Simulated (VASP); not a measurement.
**Te2Pb: single point with PBE**

Crystal: Te2Pb.

```
CELL_PARAMETERS angstrom
2.17955 1.26561 6.23781
-2.16700 1.24388 6.23781
-0.01255 -2.50949 6.23781
ATOMIC_POSITIONS crystal
Pb 0.00000 0.00000 0.00000
Te 0.22824 0.22824 0.22824
Te 0.77176 0.77176 0.77176
```

```yaml
Program: VASP 6.6.1
Task: single point
Functional: PBE
Potentials_or_basis: VASP PAW PBE potentials, release 64 (Pb_d, Te)
Cutoff: 520 eV
k_mesh: 10 × 10 × 10
Occupations: gaussian, width 0.05 eV
Spin: no spin polarisation
Dipole_correction: no
Further_INCAR_settings: ALGO = Normal; EDIFF = 1e-06; NBANDS = 20
```

```yaml
Pressure: 0.0 GPa
Largest_force: 0.013 eV/Å
Band_gap_on_the_k_mesh: zero (bands 13 and 14 overlap by 0.89 eV)
```

Forces on the atoms (eV/Å):
```
Pb   0.000  0.000  0.000
Te   0.011  0.000 -0.006
Te  -0.011  0.000  0.006
```

Stress tensor (GPa, compression positive):
```
-0.03 -0.10 -0.18
-0.10 -0.03  0.00
-0.18  0.00 -0.04
```

Levels at points of the mesh, in eV from the Fermi level:
```csv
k point,band 11,band 12,band 13,band 14,band 15,band 16
"(0.00, 0.00, 0.00)",-1.03,-0.63,-0.32,-0.29,2.76,2.83
"(0.50, 0.00, 0.00)",-2.57,-1.78,-1.42,0.45,2.16,4.46
"(0.00, 0.50, 0.00)",-2.59,-1.85,-1.50,0.39,2.11,4.42
"(0.50, 0.50, 0.00)",-2.32,-1.44,0.16,0.18,2.26,2.75
"(0.00, 0.00, 0.50)",-2.58,-1.82,-1.46,0.42,2.14,4.44
"(0.50, 0.00, 0.50)",-2.35,-1.42,0.14,0.15,2.23,2.71
"(0.00, 0.50, 0.50)",-2.30,-1.46,0.19,0.20,2.28,2.79
"(0.50, 0.50, 0.50)",-1.33,0.02,0.06,1.51,2.33,2.99
```

Run time: 20 min on 1 × NVIDIA H100 80GB with 1 thread of Intel(R) Xeon(R) Platinum 8481C CPU @ 2.70GHz (Sapphire Rapids), with other jobs on the host, peak memory 2 GiB.

Caveat: spin-orbit coupling is left out, which moves the levels of the heavy elements.
